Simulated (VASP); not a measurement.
# WBrCl3O (P1) in VASP: notebook

Runs on WBrCl3O. Level: PBE+D3(BJ). Tasks: single point.

Everything below comes from runs of VASP 6.6.1. Logs are shortened: lines on timing, memory, paths and dates and some standing lists are left out, and cuts for length are marked.

### 1 The cell of the first run

The typed cell holds 6 atoms: a = 3.906 Å, b = 6.383 Å, c = 6.497 Å, α = 86.38°, β = 72.17°, γ = 72.33°.

### 2 Single point, PBE+D3(BJ) (all Cl atoms moved +0.225 Å, as atom 3 along Cartesian [0 0 1])

Contents of INCAR:

```
SYSTEM = WBrCl3O
PREC = Accurate
ENCUT = 520
EDIFF = 1E-6
ISMEAR = 0
SIGMA = 0.05
LREAL = .False.
LASPH = .True.
NELM = 80
ALGO = Normal
ISIF = 2
LWAVE = .False.
LCHARG = .True.
GGA = PE
IVDW = 12
LELF = .True.
LVHAR = .True.
NBANDS = 33
```

Contents of KPOINTS:

```
regular mesh
0
Gamma
  8 6 6
  0 0 0
```

Contents of POSCAR:

```
WBrCl3O
1.0
    3.9064323425     -0.0017316811      0.0126510597
    1.9403212445      6.0798969100     -0.1281911936
    1.9698079037     -0.0672932138      6.1910776846
W Br Cl O
1 1 3 1
Direct
    0.0111066903      0.9976512350      0.9961851633
    0.8022580666      0.2028165489      0.3424451193
   -0.0074618252      0.3217653006      0.8544992322
    0.1316685632      0.6755937056      0.2120793250
    0.3224000805      0.8053438255      0.7078307353
    0.5623883636      0.9980218059      0.9961276775
```

Potentials or basis: VASP PAW PBE potentials, release 64 (W_sv, Br, Cl, O).

Started as:

```console
$ cat potpaw_PBE.64/W_sv/POTCAR potpaw_PBE.64/Br/POTCAR potpaw_PBE.64/Cl/POTCAR potpaw_PBE.64/O/POTCAR > POTCAR
$ mpirun -np 1 vasp_std > vasp.out
```

OUTCAR:

```text
SYSTEM = WBrCl3O
   PREC = Accurate
   ENCUT = 520
   EDIFF = 1E-6
   ISMEAR = 0
   LREAL = .False.
   LASPH = .True.
   NELM = 80
   ISIF = 2
   GGA = PE
   IVDW = 12
 IVDW          = 12

 ion  position               nearest neighbor table
   1  0.011  0.998  0.996-   6 1.75   5 2.12   6 2.15   3 2.20   4 2.42   2 2.46
   2  0.802  0.203  0.342-   1 2.46
   3  0.993  0.322  0.854-   1 2.20
   4  0.132  0.676  0.212-   1 2.42
   5  0.322  0.805  0.708-   1 2.12
   6  0.562  0.998  0.996-   1 1.75   1 2.15

  LATTYP: Found a triclinic cell.
 ALAT       =     6.3832927201
 B/A-ratio  =     1.3364542055
 C/A-ratio  =     0.6119808981
 COS(alpha) =     0.0024175904
 COS(beta)  =     0.3034798301
 COS(gamma) =     0.6573802911

  Lattice vectors:

 A1 = (   1.9403212445,   6.0798969100,  -0.1281911936)
 A2 = (   0.0036968057,   6.0143353773,   6.0502354313)
 A3 = (   3.9064323425,  -0.0017316811,   0.0126510597)

Analysis of symmetry for initial positions (statically):
=====================================================================
 Subroutine PRICEL returns:
 Original cell was already a primitive cell.

 Routine SETGRP: Setting up the symmetry group for a
 triclinic supercell.

 Subroutine GETGRP returns: Found  1 space group operations
 (whereof  1 operations were pure point group operations)
 out of a pool of  2 trial point group operations.

The static configuration has the point symmetry C_1 .

Analysis of symmetry for dynamics (positions and initial velocities):
=====================================================================
 Subroutine PRICEL returns:
 Original cell was already a primitive cell.

 Routine SETGRP: Setting up the symmetry group for a
 triclinic supercell.

 Subroutine GETGRP returns: Found  1 space group operations
 (whereof  1 operations were pure point group operations)
 out of a pool of  2 trial point group operations.

The dynamic configuration has the point symmetry C_1 .

 Subroutine INISYM returns: Found  1 space group operations
 (whereof  1 operations are pure point group operations),
 and found     1 'primitive' translations

----------------------------------------------------------------------------------------

                                     Primitive cell

  volume of cell :     146.8768

  direct lattice vectors                    reciprocal lattice vectors
     3.906432343 -0.001731681  0.012651060     0.256217978 -0.083506640 -0.082428239
     1.940321244  6.079896910 -0.128191194     0.000067197  0.164492275  0.001766550
     1.969807904 -0.067293214  6.191077685    -0.000522173  0.003576584  0.161727782

  length of vectors
     3.906453212  6.383292720  6.497238987     0.281807427  0.164501774  0.161768167

  position of ions in fractional coordinates (direct lattice)
     0.011106690  0.997651235  0.996185163
     0.802258067  0.202816549  0.342445119
     0.992538175  0.321765301  0.854499232
     0.131668563  0.675593706  0.212079325
     0.322400081  0.805343826  0.707830735
     0.562388364  0.998021806  0.996127677

  ion indices of the primitive-cell ions
   primitive index   ion index
                 1           1
                 2           2
                 3           3
                 4           4
                 5           5
                 6           6

----------------------------------------------------------------------------------------

 KPOINTS: regular mesh

Automatic generation of k-mesh.
 Grid dimensions read from file:
 generate k-points for:    8    6    6

 Generating k-lattice:

  Cartesian coordinates                     Fractional coordinates (reciprocal lattice)
     0.032027247 -0.010438330 -0.010303530     0.125000000 -0.000000000 -0.000000000
     0.000011199  0.027415379  0.000294425    -0.000000000  0.166666667 -0.000000000
    -0.000087029  0.000596097  0.026954630    -0.000000000  0.000000000  0.166666667

  Length of vectors
     0.035225928  0.027416962  0.026961361

  Shift w.r.t. Gamma in fractional coordinates (k-lattice)
     0.000000000  0.000000000  0.000000000

 Subroutine IBZKPT returns following result:
 ===========================================

 Found    148 irreducible k-points:

 Following reciprocal coordinates:
            Coordinates               Weight
  0.000000  0.000000  0.000000      1.000000
  0.125000  0.000000  0.000000      2.000000
  0.250000  0.000000  0.000000      2.000000
  0.375000 -0.000000  0.000000      2.000000
  0.500000  0.000000  0.000000      1.000000
 -0.000000  0.166667 -0.000000      2.000000
[... 16 lines left out ...]
  0.125000  0.500000 -0.000000      2.000000
  0.250000  0.500000  0.000000      2.000000
 [... further k-points ...]
   k-points           NKPTS =    148   k-points in BZ     NKDIM =    148   number of bands    NBANDS=     33
   number of dos      NEDOS =    301   number of ions     NIONS =      6
   total plane-waves  NPLWV =  69120
   dimension x,y,z NGX =    30 NGY =   48 NGZ =   48
[... 37 lines left out ...]
  Thomas-Fermi vector in A             =   2.264328
   LORBIT       =      0    0 simple, 1 ext, 2 COOP (PROOUT), +10 PAW based schemes
   GGA     = PE    functional components
   LHFCALC =     F    Hartree Fock is set to
   AEXX    =    0.0000 exact exchange contribution
   IVDW    =    12    specifies the selected vdW correction
   LEPSILON=     F    determine dielectric tensor
   LRPA    =     F    only Hartree local field effects (RPA)
 non-spin polarized calculation
 Gauss-broadening in eV      SIGMA  =   0.05
  energy-cutoff  :      520.00
  volume of cell :      146.88
 maximum number of plane-waves:      3982
 NGX is ok and might be reduce to    30

 number of electron      48.0000000 magnetization

 Free energy of the ion-electron system (eV)
  ---------------------------------------------------
  ext. energy  EPLUGINS =         0.00000000
  ---------------------------------------------------
  free energy    TOTEN  =       -31.23154854 eV

  energy without entropy =      -31.23154854  energy(sigma->0) =      -31.23154854

 E-fermi :   1.0694     XC(G=0):  -8.5294

 val. band max:        0.8622222054   @ k =   0.3750   0.1667   0.5000
 cond. band min:       2.1885794487   @ k =   0.0000   0.0000   0.0000
 fundamental gap:      1.3263572433
 Fermi energy:         1.0694403866

 k-point     1 :       0.0000    0.0000    0.0000
  band No.  band energies     occupation
      1     -74.3876      2.00000
      2     -38.7481      2.00000
      3     -38.5966      2.00000
      4     -38.5232      2.00000
      5     -17.9735      2.00000
      6     -14.3845      2.00000
[... 25 lines left out ...]
     32       9.6884      0.00000
     33       9.8376      0.00000

 k-point     2 :       0.1250    0.0000    0.0000
  band No.  band energies     occupation
      1     -74.3876      2.00000
      2     -38.7563      2.00000
      3     -38.5963      2.00000
      4     -38.5229      2.00000
      5     -17.8243      2.00000
      6     -14.3657      2.00000
[... 25 lines left out ...]
     32      10.0917      0.00000
     33      10.2264      0.00000

 k-point     3 :       0.2500    0.0000    0.0000
  band No.  band energies     occupation
      1     -74.3874      2.00000
      2     -38.7762      2.00000
      3     -38.5957      2.00000
      4     -38.5222      2.00000
      5     -17.4357      2.00000
      6     -14.3216      2.00000
[... 25 lines left out ...]
     32      10.3260      0.00000
     33      10.5470      0.00000

 k-point     4 :       0.3750   -0.0000    0.0000
  band No.  band energies     occupation
      1     -74.3873      2.00000
      2     -38.7961      2.00000
      3     -38.5951      2.00000
      4     -38.5214      2.00000
      5     -16.9952      2.00000
      6     -14.2813      2.00000
[... 673 lines left out ...]
     32       9.5688      0.00000
     33       9.7689      0.00000

 k-point    23 :       0.1250    0.5000   -0.0000
  band No.  band energies     occupation
      1     -74.3876      2.00000
      2     -38.7563      2.00000
      3     -38.5963      2.00000
      4     -38.5229      2.00000
      5     -17.8230      2.00000
      6     -14.3009      2.00000
[... 25 lines left out ...]
     32       9.7866      0.00000
     33      10.1186      0.00000

 k-point    24 :       0.2500    0.5000    0.0000
  band No.  band energies     occupation
      1     -74.3874      2.00000
      2     -38.7762      2.00000
      3     -38.5957      2.00000
      4     -38.5222      2.00000
      5     -17.4349      2.00000
      6     -14.2844      2.00000
[... 25 lines left out ...]
     32      10.1212      0.00000
     33      10.3709      0.00000

 [... further k-points ...]

------------------------ aborting loop because EDIFF is reached ----------------------------------------

 Edisp (eV)   -1.27782

 E8    (eV) :    -0.5010

  FORCE on cell =-STRESS in cart. coord.  units (eV):
  Direction    XX          YY          ZZ          XY          YZ          ZX
  --------------------------------------------------------------------------------------
  -------------------------------------------------------------------------------------
  Total       1.50462     3.81382     6.99053     0.00672     3.35792    -0.84471
  in kB      16.41286    41.60235    76.25482     0.07332    36.62919    -9.21432
  external pressure =       44.76 kB  Pullay stress =        0.00 kB

 VOLUME and BASIS-vectors are now :
 -----------------------------------------------------------------------------
  energy-cutoff  :      520.00
  volume of cell :      146.88
      direct lattice vectors                 reciprocal lattice vectors
     3.906432343 -0.001731681  0.012651060     0.256217978 -0.083506640 -0.082428239
     1.940321244  6.079896910 -0.128191194     0.000067197  0.164492275  0.001766550
     1.969807904 -0.067293214  6.191077685    -0.000522173  0.003576584  0.161727782

 POSITION                                       TOTAL-FORCE (eV/Angst)
 -----------------------------------------------------------------------------------
      3.94144      5.99856      6.03971        -0.150846      0.049913      3.774197
      4.20205      1.20867      2.10425         0.081449      0.072102      0.902662
      6.18481      1.89708      5.26158         0.146773      1.355813     -1.188492
      2.24298      4.09304      1.22806        -0.082246      0.647695     -0.563434
      4.21635      4.84822      4.28308         0.470956     -1.990569     -3.086490
      6.09560      5.99986      6.04628        -0.466086     -0.134954      0.161557
 -----------------------------------------------------------------------------------
    total drift:                                0.000422      0.000462      0.001015

  FREE ENERGIE OF THE ION-ELECTRON SYSTEM (eV)
  ---------------------------------------------------
  free  energy   TOTEN  =       -32.5093696553 eV

  energy  without entropy=      -32.5093696552  energy(sigma->0) =      -32.50936966
```

It took 29 min on 1 thread of Intel Xeon 8259CL, shared host; peak memory 0.72 GiB.

Results:

```yaml
Free_energy: -32.5094 eV
Pressure: 4.5 GPa
Largest_force: 3.778 eV/Å
Band_gap_on_the_k_mesh: 1.33 eV (least direct gap 1.34 eV)
Dispersion_energy_per_atom: -0.213 eV
```

Forces in eV/Å, atoms in the order of the input:
```
W   -0.151  0.050  3.774
Br   0.081  0.072  0.903
Cl   0.147  1.356 -1.188
Cl  -0.082  0.648 -0.563
Cl   0.471 -1.991 -3.086
O   -0.466 -0.135  0.162
```

Levels at points of the mesh, in eV from the valence-band top:
```
           k point  band 20  band 21  band 22  band 23  band 24  band 25  band 26  band 27  band 28  band 29
(0.00, 0.00, 0.00)    -1.42    -0.90    -0.67    -0.44    -0.02     1.33     1.74     1.97     4.48     4.97
(0.50, 0.00, 0.00)    -1.62    -1.17    -0.99    -0.89    -0.12     1.65     3.23     3.33     4.83     6.71
(0.00, 0.50, 0.00)    -1.71    -1.10    -0.82    -0.31    -0.27     1.47     1.77     1.98     4.49     5.05
(0.50, 0.50, 0.00)    -1.54    -1.16    -1.04    -0.96    -0.07     1.58     3.28     3.31     4.79     6.57
(0.00, 0.00, 0.50)    -1.55    -1.37    -0.90    -0.45    -0.05     1.54     1.72     1.99     4.56     4.88
(0.50, 0.00, 0.50)    -1.65    -1.18    -1.03    -0.88    -0.06     1.59     3.29     3.33     4.77     6.49
(0.00, 0.50, 0.50)    -1.71    -1.56    -1.10    -0.37    -0.28     1.68     1.83     2.02     4.42     4.59
(0.50, 0.50, 0.50)    -1.56    -1.21    -1.09    -0.74    -0.12     1.57     3.27     3.32     4.87     6.70
```

Caveat: the cell differs from its parent crystal (all Cl atoms moved +0.225 Å, as atom 3 along Cartesian [0 0 1]); the stress differs along the axes, from 2 to 8 GPa; spin-orbit coupling is left out, which moves the levels of the heavy elements; forces of over 1 eV/Å act on the atoms, so gaps and moduli don't describe the material at rest.

### 3 Single point, PBE+D3(BJ) (all Cl atoms moved -0.225 Å, as atom 3 along Cartesian [0 0 1])

Contents of INCAR:

```
SYSTEM = WBrCl3O
  PREC = Accurate
  ENCUT = 520
  EDIFF = 1E-7
  ISMEAR = 0
  SIGMA = 0.05
  LREAL = .False.
  LASPH = .True.
  NELM = 60
  ALGO = Normal
  ISIF = 2
  LWAVE = .False.
  LCHARG = .True.
  GGA = PE
  IVDW = 12
  LELF = .True.
  LVHAR = .True.
  NBANDS = 33
```

KPOINTS is that of step 2.

Contents of POSCAR:

```
WBrCl3O
1.0
    3.9064323425     -0.0017316811      0.0126510597
    1.9403212445      6.0798969100     -0.1281911936
    1.9698079037     -0.0672932138      6.1910776846
W Br Cl O
1 1 3 1
Direct
    0.0111066903      0.9976512350      0.9961851633
    0.8022580666      0.2028165489      0.3424451193
    0.0296308822      0.3209703530      0.7817217304
    0.1687612706      0.6747987580      0.1393018232
    0.3594927879      0.8045488779      0.6350532335
    0.5623883636      0.9980218059      0.9961276775
```

Potentials or basis: VASP PAW PBE potentials, release 64 (W_sv, Br, Cl, O).

Started as:

```console
$ cat potpaw_PBE.64/W_sv/POTCAR potpaw_PBE.64/Br/POTCAR potpaw_PBE.64/Cl/POTCAR potpaw_PBE.64/O/POTCAR > POTCAR
$ mpirun -np 1 vasp_std > vasp.out
```

Wall time 14 min (1 thread of Intel Xeon 8481C, shared host); peak memory 0.76 GiB.

It converged, with:

| Property | Result |
| --- | --- |
| Free energy | -32.6562 eV |
| Pressure | -1.7 GPa |
| Largest force | 2.495 eV/Å |
| Band gap on the k mesh | 1.40 eV (least direct gap 1.41 eV) |
| Dispersion energy per atom | -0.214 eV |

Forces on the atoms (eV/Å):
```
W    0.628  1.365 -1.991
Br  -0.053 -0.162 -0.691
Cl  -0.115 -0.838  1.021
Cl   0.120 -1.101  0.592
Cl  -0.156  0.557  1.248
O   -0.424  0.179 -0.178
```

Stress tensor (GPa, compression positive):
```
 0.43 -0.38  0.41
-0.38 -0.57 -1.66
 0.41 -1.66 -4.94
```

Levels at points of the mesh, in eV from the valence-band top:
```csv
k point,band 22,band 23,band 24,band 25,band 26,band 27
"(0.00, 0.00, 0.00)",-0.29,-0.18,-0.01,1.40,1.76,1.91
"(0.50, 0.00, 0.00)",-0.76,-0.51,-0.12,1.67,3.44,3.48
"(0.00, 0.50, 0.00)",-0.37,-0.27,-0.15,1.52,1.71,2.00
"(0.50, 0.50, 0.00)",-0.71,-0.43,-0.17,1.67,3.45,3.48
"(0.00, 0.00, 0.50)",-0.66,-0.34,-0.04,1.62,1.79,1.96
"(0.50, 0.00, 0.50)",-0.64,-0.38,-0.17,1.62,3.43,3.46
"(0.00, 0.50, 0.50)",-0.65,-0.23,-0.16,1.71,1.86,1.97
"(0.50, 0.50, 0.50)",-0.71,-0.46,-0.13,1.69,3.41,3.47
```

Caveat: the cell differs from its parent crystal (all Cl atoms moved -0.225 Å, as atom 3 along Cartesian [0 0 1]); the stress differs along the axes, from -5 to 0 GPa; spin-orbit coupling is left out, which moves the levels of the heavy elements; forces of over 1 eV/Å act on the atoms, so gaps and moduli don't describe the material at rest.

### 4 Single point, PBE+D3(BJ) (all Cl atoms moved +0.075 Å, as atom 3 along Cartesian [0 0 1])

Contents of INCAR:

```
SYSTEM = WBrCl3O
ALGO = Normal ; EDIFF = 1E-6
ENCUT = 520 ; GGA = PE
ISIF = 2 ; ISMEAR = 0
IVDW = 12 ; LASPH = .True.
LCHARG = .True. ; LELF = .True.
LREAL = .False. ; LVHAR = .True.
LWAVE = .False. ; NBANDS = 33
NELM = 80 ; PREC = Accurate
SIGMA = 0.05
```

Contents of KPOINTS:

```
k-points
0
Gamma
  8 6 6
  0 0 0
```

Contents of POSCAR:

```
WBrCl3O
1.0
    3.9064323425     -0.0017316811      0.0126510597
    1.9403212445      6.0798969100     -0.1281911936
    1.9698079037     -0.0672932138      6.1910776846
W Br Cl O
1 1 3 1
Direct
    0.0111066903      0.9976512350      0.9961851633
    0.8022580666      0.2028165489      0.3424451193
    0.0049024106      0.3215003181      0.8302400649
    0.1440327990      0.6753287231      0.1878201577
    0.3347643163      0.8050788430      0.6835715680
    0.5623883636      0.9980218059      0.9961276775
```

Started as:

```console
$ cat potpaw_PBE.64/W_sv/POTCAR potpaw_PBE.64/Br/POTCAR potpaw_PBE.64/Cl/POTCAR potpaw_PBE.64/O/POTCAR > POTCAR
$ mpirun -np 1 vasp_std > vasp.out
```

Run time: 14 min. Hardware: 1 thread of Intel Xeon 8481C, shared host; peak memory 0.76 GiB.

Results (log left out):

* Free energy: -32.9579 eV
* Pressure: 1.3 GPa
* Largest force: 1.056 eV/Å
* Band gap on the k mesh: 1.50 eV (least direct gap 1.52 eV)
* Dispersion energy per atom: -0.213 eV

Forces on the atoms (eV/Å):
```
W    0.266 -0.206  1.001
Br   0.024  0.042  0.287
Cl   0.043  0.394 -0.381
Cl  -0.034  0.264 -0.195
Cl   0.105 -0.443 -0.766
O   -0.404 -0.051  0.054
```

Stress tensor (GPa, compression positive):
```
 0.95  0.06 -0.23
 0.06  0.86  0.94
-0.23  0.94  2.17
```

Levels at points of the mesh, in eV from the valence-band top:
```
           k point  band 22  band 23  band 24  band 25  band 26  band 27
(0.00, 0.00, 0.00)    -0.40    -0.25    -0.02     1.50     2.04     2.12
(0.50, 0.00, 0.00)    -0.82    -0.68    -0.08     1.84     3.56     3.63
(0.00, 0.50, 0.00)    -0.59    -0.18    -0.13     1.70     2.01     2.18
(0.50, 0.50, 0.00)    -0.83    -0.74    -0.04     1.81     3.60     3.61
(0.00, 0.00, 0.50)    -0.81    -0.29    -0.09     1.77     2.00     2.18
(0.50, 0.00, 0.50)    -0.76    -0.63    -0.03     1.79     3.59     3.63
(0.00, 0.50, 0.50)    -1.02    -0.19    -0.17     1.92     2.10     2.18
(0.50, 0.50, 0.50)    -0.93    -0.54    -0.08     1.79     3.58     3.63
```

Caveat: the cell differs from its parent crystal (all Cl atoms moved +0.075 Å, as atom 3 along Cartesian [0 0 1]); spin-orbit coupling is left out, which moves the levels of the heavy elements; forces of over 1 eV/Å act on the atoms, so gaps and moduli don't describe the material at rest.

### 5 The runs side by side

| cell | gap on the mesh (eV) | pressure (GPa) | largest force (eV/Å) |
| --- | --- | --- | --- |
| as given, atomic positions A | 1.33 | 4.5 | 3.78 |
| as given, atomic positions B | 1.40 | -1.7 | 2.49 |
| as given, atomic positions C | 1.50 | 1.3 | 1.06 |

Alike in all rows: task single point; level PBE+D3(BJ); potentials or basis VASP PAW PBE potentials, release 64 (W_sv, Br, Cl, O); no spin polarisation; k mesh 8 × 6 × 6; cutoff (eV) 520; smearing gaussian 0.05 eV.

Caveats: spin-orbit coupling is left out, which moves the levels of the heavy elements; forces of over 1 eV/Å act on the atoms, so gaps and moduli don't describe the material at rest; the stress differs along the axes, from 2 to 8 GPa (at least some runs); the stress differs along the axes, from -5 to 0 GPa (at least some runs).

Total energies depend on the potentials used, so only differences within one code and one set of settings carry meaning.
